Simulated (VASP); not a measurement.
# ZnGeP2: single point with PBE

The system is ZnGeP2.

```
CELL_PARAMETERS angstrom
-2.74988 2.74988 5.42204
2.74988 -2.74988 5.42204
2.74988 2.74988 -5.42204
ATOMIC_POSITIONS crystal
Zn 0.00000 0.00000 0.00000
Zn 0.75000 0.25000 0.50000
P 0.37500 0.37838 0.50338
P 0.12838 0.62500 0.00338
P 0.87500 0.87162 0.49662
P 0.62162 0.12500 0.99662
Ge 0.50000 0.50000 0.00000
Ge 0.25000 0.75000 0.50000
```

```yaml
Program: VASP 6.6.1
Task: single point
Functional: PBE
Potentials_or_basis: VASP PAW PBE potentials, release 64 (Zn, P, Ge_d)
Cutoff: 500 eV
k_mesh: 6 × 6 × 6
Occupations: fermi-dirac, width 0.02 eV
Spin: no spin polarisation
Dipole_correction: no
Further_INCAR_settings: ALGO = Normal; EDIFF = 1e-06; NBANDS = 46
```

```
Pressure               : 0.0 GPa
Largest force          : 0.028 eV/Å
Band gap on the k mesh : 1.15 eV (least direct gap 1.19 eV)
```

Forces in eV/Å, atoms in the order of the input:
```
Zn   0.000  0.000  0.000
Zn   0.000  0.000  0.000
P    0.028  0.000  0.000
P    0.000  0.028  0.000
P   -0.028  0.000  0.000
P    0.000 -0.028  0.000
Ge   0.000  0.000  0.000
Ge   0.000  0.000  0.000
```

Levels at points of the mesh, in eV from the valence-band top:
```csv
k point,band 32,band 33,band 34,band 35,band 36,band 37,band 38,band 39,band 40,band 41
"(0.00, 0.00, 0.00)",-2.49,-2.49,-0.08,-0.08,0.00,1.19,1.46,1.64,3.15,3.15
"(0.50, 0.00, 0.00)",-2.64,-2.41,-1.80,-1.58,-0.93,2.31,2.48,2.81,3.93,4.09
"(0.50, 0.50, 0.00)",-1.82,-1.16,-1.16,-0.72,-0.72,1.15,1.15,3.00,3.00,4.04
"(0.50, 0.50, 0.50)",-2.47,-1.87,-1.87,-1.30,-1.30,1.26,1.26,1.53,1.53,2.45
```

Run time: 2.5 min on 1 thread of Intel(R) Xeon(R) 6975P-C (Granite Rapids) (shared host), peak memory 0.45 GiB.

A k mesh can miss the band edges.
